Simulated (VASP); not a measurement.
Runs of VASP 6.6.1 on GaSb. The structure is that of space group I-4m2 (No. 119), or close to it. The cells are those of the table. 

```tsv
cell	gap on the mesh (eV)	pressure (GPa)
a = 4.299, b = 4.413 Å, angles 59.1, 61.7, 59.1°, 2 atoms	0.18	(b)
a = 4.284, b = 4.452 Å, angles 58.7, 62.6, 58.7°, 2 atoms	0.22	2.0
a = 4.239, b = 4.350 Å, angles 59.1, 61.7, 59.1°, 2 atoms	0.09	4.6
a = 4.358, b = 4.473 Å, angles 59.1, 61.7, 59.1°, 2 atoms	(a)	0.0
a = 4.343, b = 4.513 Å, angles 58.7, 62.6, 58.7°, 2 atoms	(c)	0.0
```

Alike in all rows: task single point; level PBE; potentials or basis VASP PAW PBE potentials, release 64 (Ga_d, Sb); no spin polarisation; k mesh 14 × 14 × 14; cutoff (eV) 520; smearing gaussian 0.15 eV.

**Question.** Fill in the values left out.

**Answer.** (a) 0.17; (b) 2.1; (c) 0.20.

Caveats: semilocal functionals underestimate gaps, and a narrow one can read as zero; spin-orbit coupling is left out, which moves the levels of the heavy elements; the cell stands under pressure (at least some runs).

A k mesh can miss the band edges, and the runs leave out spin-orbit coupling on Ga, Sb.

Timing: 5 timed runs behind this (PBE single point; inputs of 2 atoms) needed 50 to 68 s of wall time each (median 64 s), on one MPI rank of Intel Xeon 6975P-C (Granite Rapids). Launch command: `mpirun -np 1 vasp_std > vasp.out`. The hosts were shared, so the times are rough.
